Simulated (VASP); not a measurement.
Input of a VASP 6.6.1 run:

The input INCAR:

```
PREC = Accurate
ENCUT = 520
EDIFF = 1E-7
ISMEAR = 0
SIGMA = 0.1
LREAL = False
LASPH = True
NELM = 80
ALGO = Normal
ISIF = 2
LWAVE = False
LCHARG = True
GGA = PE
LELF = True
LVHAR = True
NBANDS = 38
```

File KPOINTS:

```
regular mesh
0
Gamma
  4 4 4
```

POSCAR

```
Ta5C
1.0
    0.0000000000      3.6953342500      3.6953342500
    3.6953342500      0.0000000000      3.6953342500
    3.6953342500      3.6953342500      0.0000000000
Ta C
5 1
Direct
    0.2500000000      0.2500000000      0.2500000000
    0.1261565700      0.6246144800      0.6246144800
    0.6246144800      0.6246144800      0.6246144800
    0.6246144800      0.6246144800      0.1261565700
    0.6246144800      0.1261565700      0.6246144800
    0.0000000000      0.0000000000      0.0000000000
```

Potentials or basis: VASP PAW PBE potentials, release 64 (Ta_pv, C).

Run with:

```console
$ cat potpaw_PBE.64/Ta_pv/POTCAR potpaw_PBE.64/C/POTCAR > POTCAR
$ mpirun -np 1 vasp_std > vasp.out
```

Q: Estimate the band gap on the k mesh.

A: Zero (an odd number of electrons rules out a gap without spin polarisation).

Q: Estimate the largest force.

A: 0.731 eV/Å.

Q: Estimate the pressure.

A: 16.9 GPa.

Forces on the atoms (eV/Å):
```
Ta   0.000  0.000  0.000
Ta  -0.422  0.422  0.422
Ta  -0.422 -0.422 -0.422
Ta   0.422  0.422 -0.422
Ta   0.422 -0.422  0.422
C    0.000  0.000  0.000
```

Caveat: the k points lie up to 0.37 Å⁻¹ apart, too coarse for converged energies and pressures of a metal; spin-orbit coupling is left out, which moves the levels of the heavy elements.

Run time: the PBE single point behind this (6 atoms in its input) took 31 s (wall time) on one MPI rank of Intel Xeon 6975P-C (Granite Rapids). The host was shared, so the time is rough.
